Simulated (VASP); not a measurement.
# GaSb in VASP: relaxation of the atoms with PBE+D3(BJ)

Aim: the relaxation of the atoms of GaSb with PBE+D3(BJ).

All numbers are computed with VASP 6.6.1; they aren't measurements. Logs are shortened: lines on timing, memory, paths and dates and some standing lists are left out, and cuts for length are marked.

**1. The cell of the first run**

The cell holds a slab with vacuum, 4 atoms: a = 4.349 Å, b = 4.349 Å, c = 18.910 Å, α = 90.00°, β = 90.00°, γ = 120.00°.

**2. Relaxation of the atoms, PBE+D3(BJ) (layers slid over each other)**

File INCAR:

```
ALGO = Normal
DIPOL = 0.5 0.5 0.350
EDIFF = 1E-7
EDIFFG = -0.003
ENCUT = 450
GGA = PE
GGA_COMPAT = False
IBRION = 2
IDIPOL = 3
ISIF = 2
ISMEAR = 0
IVDW = 12
LASPH = True
LCHARG = False
LDIPOL = True
LREAL = False
LWAVE = False
NELM = 120
NELMDL = -8
NELMIN = 4
NSW = 40
PREC = Accurate
SIGMA = 0.05
```

File KPOINTS:

```
k-points
0
Gamma
  6 6 1
```

File POSCAR:

```
GaSb
1.0
    4.3491655765      0.0000000000      0.0000000000
   -2.1745827882      3.7664878745      0.0000000000
    0.0000000000      0.0000000000     18.9102903910
Ga Sb
2 2
Selective dynamics
Direct
    0.3333333333      0.6666666667      0.2849890802  F F T
    0.4444444444      1.2222222222      0.4611579137  F F T
    0.6666666667      0.3333333333      0.2379656741  F F F
    0.7777777778      0.8888888889      0.4140355668  F F T
```

Potentials or basis: VASP PAW PBE potentials, release 64 (Ga_d, Sb).

The run is started by

```sh
$ cat potpaw_PBE.64/Ga_d/POTCAR potpaw_PBE.64/Sb/POTCAR > POTCAR
$ mpirun -np 1 vasp_std > vasp.out
```

OUTCAR:

```text
EDIFF = 1E-7
   EDIFFG = -0.003
   ENCUT = 450
   GGA = PE
   IBRION = 2
   ISIF = 2
   ISMEAR = 0
   IVDW = 12
   LASPH = True
   LREAL = False
   NELM = 120
   NELMDL = -8
   NELMIN = 4
   NSW = 40
   PREC = Accurate
 IVDW          = 12

 ion  position               nearest neighbor table
   1  0.333  0.667  0.285-   3 2.66   3 2.66   3 2.66   4 2.96
   2  0.444  0.222  0.461-   4 2.66   4 2.66   4 2.66
   3  0.667  0.333  0.238-   1 2.66   1 2.66   1 2.66
   4  0.778  0.889  0.414-   2 2.66   2 2.66   2 2.66   1 2.96

  LATTYP: Found a hexagonal cell.
 ALAT       =     4.3491655765
 C/A-ratio  =     4.3480272384

  Lattice vectors:

 A1 = (   4.3491655765,   0.0000000000,   0.0000000000)
 A2 = (  -2.1745827882,   3.7664878745,   0.0000000000)
 A3 = (   0.0000000000,   0.0000000000,  18.9102903910)

Analysis of symmetry for initial positions (statically):
=====================================================================
 Subroutine PRICEL returns:
 Original cell was already a primitive cell.

 Routine SETGRP: Setting up the symmetry group for a
 hexagonal supercell.

 Subroutine GETGRP returns: Found  2 space group operations
 (whereof  2 operations were pure point group operations)
 out of a pool of 24 trial point group operations.

The static configuration has the point symmetry C_1h.

Analysis of symmetry for dynamics (positions and initial velocities):
=====================================================================
 Subroutine PRICEL returns:
 Original cell was already a primitive cell.

 Routine SETGRP: Setting up the symmetry group for a
 hexagonal supercell.

 Subroutine GETGRP returns: Found  2 space group operations
 (whereof  2 operations were pure point group operations)
 out of a pool of 24 trial point group operations.

The dynamic configuration has the point symmetry C_1h.

Analysis of constrained symmetry for selective dynamics:
=====================================================================
 Subroutine PRICEL returns:
 Original cell was already a primitive cell.

 Routine SETGRP: Setting up the symmetry group for a
 hexagonal supercell.

 Subroutine GETGRP returns: Found  2 space group operations
 (whereof  2 operations were pure point group operations)
 out of a pool of 24 trial point group operations.

The constrained configuration has the point symmetry C_1h.

 Subroutine INISYM returns: Found  2 space group operations
 (whereof  2 operations are pure point group operations),
 and found     1 'primitive' translations

----------------------------------------------------------------------------------------

                                     Primitive cell

  volume of cell :     309.7710

  direct lattice vectors                    reciprocal lattice vectors
     4.349165576  0.000000000  0.000000000     0.229929163  0.132749664  0.000000000
    -2.174582788  3.766487875  0.000000000     0.000000000  0.265499328  0.000000000
     0.000000000  0.000000000 18.910290391     0.000000000  0.000000000  0.052881261

  length of vectors
     4.349165576  4.349165576 18.910290391     0.265499328  0.265499328  0.052881261

  position of ions in fractional coordinates (direct lattice)
     0.333333333  0.666666667  0.284989080
     0.444444444  0.222222222  0.461157914
     0.666666667  0.333333333  0.237965674
     0.777777778  0.888888889  0.414035567

  ion indices of the primitive-cell ions
   primitive index   ion index
                 1           1
                 2           2
                 3           3
                 4           4

----------------------------------------------------------------------------------------

 KPOINTS: k-points

Automatic generation of k-mesh.
 Grid dimensions read from file:
 generate k-points for:    6    6    1

 Generating k-lattice:

  Cartesian coordinates                     Fractional coordinates (reciprocal lattice)
     0.038321527  0.022124944  0.000000000     0.166666667  0.000000000  0.000000000
     0.000000000  0.044249888  0.000000000     0.000000000  0.166666667  0.000000000
     0.000000000  0.000000000  0.052881261     0.000000000  0.000000000  1.000000000

  Length of vectors
     0.044249888  0.044249888  0.052881261

  Shift w.r.t. Gamma in fractional coordinates (k-lattice)
     0.000000000  0.000000000  0.000000000

 Subroutine IBZKPT returns following result:
 ===========================================

 Found     13 irreducible k-points:

 Following reciprocal coordinates:
            Coordinates               Weight
  0.000000  0.000000  0.000000      1.000000
  0.166667 -0.000000  0.000000      2.000000
  0.000000  0.166667  0.000000      4.000000
  0.333333  0.000000  0.000000      2.000000
  0.000000  0.333333  0.000000      4.000000
  0.500000 -0.000000  0.000000      1.000000
  0.000000  0.500000  0.000000      2.000000
  0.166667  0.166667  0.000000      4.000000
 -0.166667  0.333333  0.000000      2.000000
  0.333333  0.166667  0.000000      4.000000
 -0.166667  0.500000  0.000000      4.000000
  0.500000  0.333333  0.000000      4.000000
  0.333333  0.333333  0.000000      2.000000
   k-points           NKPTS =     13   k-points in BZ     NKDIM =     13   number of bands    NBANDS=     22
   number of dos      NEDOS =    301   number of ions     NIONS =      4
   total plane-waves  NPLWV = 126000
   dimension x,y,z NGX =    30 NGY =   30 NGZ =  140
   dimension x,y,z NGXF=    60 NGYF=   60 NGZF=  280
   ions per type =               2   2
   NGX,Y,Z   is equivalent  to a cutoff of  11.47, 11.47, 12.31 a.u.
   NGXF,Y,Z  is equivalent  to a cutoff of  22.93, 22.93, 24.62 a.u.
 SYSTEM =  unknown system
   PREC   = accura    normal or accurate (medium, high low for compatibility)
   ISTART =      0    job   : 0-new  1-cont  2-samecut
   ICHARG =      2    charge: 1-file 2-atom 10-const
   ISPIN  =      1    spin polarized calculation?
   LNONCOLLINEAR =      F non collinear calculations
   LSORBIT =      F    spin-orbit coupling
   LASPH  =      T    aspherical Exc in radial PAW
   ENCUT  =  450.0 eV  33.07 Ry    5.75 a.u.   7.52  7.52 32.71*2*pi/ulx,y,z
   NELM   =    120;   NELMIN=  4; NELMDL= -8     # of ELM steps
   EDIFF  = 0.1E-06   stopping-criterion for ELM
   LREAL  =      F    real-space projection
   EDIFFG = -.3E-02   stopping-criterion for IOM
   NSW    =     40    number of steps for IOM
   IBRION =      2    ionic relax: 0-MD 1-quasi-New 2-CG
   NFREE  =      1    steps in history (QN), initial steepest desc. (CG)
   ISIF   =      2    stress and relaxation
   ISYM   =      2    0-nonsym 1-usesym 2-fastsym
   POTIM  = 0.5000    time-step for ionic-motion
   TEBEG  =    0.0;   TEEND  =   0.0 temperature during run
   PSTRESS=    0.0 pullay stress
   NELECT =      36.0000    total number of electrons
   NUPDOWN=      -1.0000    fix difference up-down
   EMIN   =  10.00;   EMAX   =-10.00  energy-range for DOS
   EFERMI =   0.00;   METHOD = LEGACY
   ISMEAR =     0;   SIGMA  =   0.05  broadening in eV -4-tet -1-fermi 0-gaus
   EFERMI_NEDOS =   21; number of points for ismear=-14 and -15
   IALGO  =     38    algorithm
   IMIX   =      4    mixing-type and parameters
     AMIX     =   0.40;   BMIX     =  1.00
     AMIX_MAG =   1.60;   BMIX_MAG =  1.00
  volume/ion in A,a.u.               =      77.44       522.61
  Fermi-wavevector in a.u.,A,eV,Ry     =   0.798906  1.509713  8.683919  0.638250
  Thomas-Fermi vector in A             =   1.905907
   LORBIT       =      0    0 simple, 1 ext, 2 COOP (PROOUT), +10 PAW based schemes
   GGA     = PE    functional components
   LHFCALC =     F    Hartree Fock is set to
   AEXX    =    0.0000 exact exchange contribution
   IVDW    =    12    specifies the selected vdW correction
   LEPSILON=     F    determine dielectric tensor
   LRPA    =     F    only Hartree local field effects (RPA)
 conjugate gradient relaxation of ions
 non-spin polarized calculation
 Gauss-broadening in eV      SIGMA  =   0.05
  energy-cutoff  :      450.00
  volume of cell :      309.77
 maximum number of plane-waves:      6743
   NGX = 15   NGY = 15   NGZ = 65

--------------------------------------- Ionic step        1  -------------------------------------------

 number of electron      36.0000015 magnetization

 Free energy of the ion-electron system (eV)
  ---------------------------------------------------
  ext. energy  EPLUGINS =         0.00000000
  ---------------------------------------------------
  free energy    TOTEN  =       -13.15813019 eV

  energy without entropy =      -13.15677304  energy(sigma->0) =      -13.15745161

------------------------ aborting loop because EDIFF is reached ----------------------------------------

 Edisp (eV)   -0.92574

 E8    (eV) :    -0.4546

  FORCE on cell =-STRESS in cart. coord.  units (eV):
  Direction    XX          YY          ZZ          XY          YZ          ZX
  --------------------------------------------------------------------------------------
  -------------------------------------------------------------------------------------
  Total      -0.91978    -0.23047     0.26670    -0.59696    -0.36536    -0.63283
  in kB      -4.75725    -1.19203     1.37939    -3.08757    -1.88970    -3.27307
  external pressure =       -1.52 kB  Pullay stress =        0.00 kB
[... 103 lines left out ...]
  FREE ENERGIE OF THE ION-ELECTRON SYSTEM (eV)
  ---------------------------------------------------
  free  energy   TOTEN  =       -14.0987541136 eV

  energy  without entropy=      -14.0974243051  energy(sigma->0) =      -14.09808921

[... ionic steps 4 to 14 ...]

--------------------------------------- Ionic step       15  -------------------------------------------

 number of electron      36.0000011 magnetization

------------------------ aborting loop because EDIFF is reached ----------------------------------------

 Edisp (eV)   -0.90338

 E8    (eV) :    -0.4427
[... 73 lines left out ...]
  energy  without entropy=      -14.1073446544  energy(sigma->0) =      -14.10790498

--------------------------------------- Ionic step       17  -------------------------------------------

 number of electron      36.0000009 magnetization

 dipolmoment           0.000000      0.000000     -0.084037 electrons x Angstroem

 Free energy of the ion-electron system (eV)
  ---------------------------------------------------
  ext. energy  EPLUGINS =         0.00000000
  ---------------------------------------------------
  free energy    TOTEN  =       -13.20540827 eV

  energy without entropy =      -13.20428481  energy(sigma->0) =      -13.20484654

 E-fermi :  -1.0197     XC(G=0):  -4.0993

 val. band max:       -1.0827817141   @ k =   0.3333   0.1667   0.0000
 cond. band min:      -0.9833868114   @ k =   0.5000  -0.0000   0.0000
 fundamental gap:      0.0993949027
 Fermi energy:        -1.0196568249

 k-point     1 :       0.0000    0.0000    0.0000
  band No.  band energies     occupation
      1     -16.2417      2.00000
      2     -16.2001      2.00000
      3     -16.1923      2.00000
      4     -16.1327      2.00000
      5     -16.1304      2.00000
      6     -15.8338      2.00000
[... 314 lines left out ...]
     21       3.2658      0.00000
     22       3.5780      0.00000

------------------------ aborting loop because EDIFF is reached ----------------------------------------

 vacuum level on the upper side and lower side of the slab       (xc-potential included)        -0.561         0.374

 Edisp (eV)   -0.90306

 E8    (eV) :    -0.4426

  FORCE on cell =-STRESS in cart. coord.  units (eV):
  Direction    XX          YY          ZZ          XY          YZ          ZX
  --------------------------------------------------------------------------------------
  -------------------------------------------------------------------------------------
  Total      -0.66505    -0.05458    -0.04624    -0.52868    -0.33565    -0.58136
  in kB      -3.43972    -0.28231    -0.23915    -2.73439    -1.73603    -3.00689
  external pressure =       -1.32 kB  Pullay stress =        0.00 kB
[... 19 lines left out ...]
  FREE ENERGIE OF THE ION-ELECTRON SYSTEM (eV)
  ---------------------------------------------------
  free  energy   TOTEN  =       -14.1084672962 eV

  energy  without entropy=      -14.1073438445  energy(sigma->0) =      -14.10790557

 reached required accuracy - stopping structural energy minimisation

 vacuum level on the upper side and lower side of the slab         2.820         3.779
```

Run time: 41 min. Hardware: 1 thread of Intel Xeon 8259CL, shared host; peak memory 0.41 GiB.

Results:

| Quantity | Value |
| --- | --- |
| Free energy | -14.1085 eV |
| Energy gained by relaxing | 6.1 meV/atom |
| Ionic steps | 17 |
| Band gap on the k mesh | 0.10 eV (least direct gap 0.36 eV) |
| Dispersion energy per atom | -0.226 eV |

The path:
```tsv
step	energy change (eV)	largest force on free atoms (eV/Å)	pressure (GPa)
1	0.0000	0.2792	-0.15
2	-0.0051	0.2336	-0.13
3	-0.0149	0.0978	-0.04
4	-0.0091	0.2591	0.12
5	-0.0166	0.1200	0.01
6	-0.0181	0.1018	0.00
7	-0.0205	0.0473	-0.01
8	-0.0206	0.0656	-0.02
9	-0.0218	0.0525	-0.04
10	-0.0240	0.0257	-0.10
11	-0.0229	0.0704	-0.22
12	-0.0244	0.0243	-0.15
13	-0.0244	0.0206	-0.14
14	-0.0246	0.0097	-0.13
15	-0.0246	0.0089	-0.13
16	-0.0246	0.0034	-0.13
17	-0.0246	0.0013	-0.13
```

Final structure:
```cif
data_structure
_symmetry_space_group_name_H-M 'P 1'
_symmetry_Int_Tables_number 1
_cell_length_a 4.3492
_cell_length_b 4.3492
_cell_length_c 18.9103
_cell_angle_alpha 90.000
_cell_angle_beta 90.000
_cell_angle_gamma 120.000
_cell_volume 309.77
loop_
_atom_site_label
_atom_site_type_symbol
_atom_site_fract_x
_atom_site_fract_y
_atom_site_fract_z
_atom_site_occupancy
Ga1 Ga 0.33333 0.66667 0.28186 1
Ga2 Ga 0.44444 0.22222 0.46603 1
Sb1 Sb 0.66667 0.33333 0.23797 1
Sb2 Sb 0.77778 0.88889 0.42388 1
```

Levels at points of the mesh, in eV from the valence-band top:
```tsv
k point	band 15	band 16	band 17	band 18	band 19	band 20	band 21	band 22
(0.00, 0.00, 0.00)	-0.73	-0.71	-0.11	-0.03	0.46	0.89	2.10	3.25
(0.50, 0.00, 0.00)	-2.37	-2.12	-1.30	-0.26	0.10	1.06	1.89	2.67
(0.00, 0.50, 0.00)	-2.11	-1.79	-1.37	-1.17	0.38	1.19	1.79	3.19
```

Caveat: the cell differs from its parent crystal (layers slid over each other); spin-orbit coupling is left out, which moves the levels of the heavy elements.
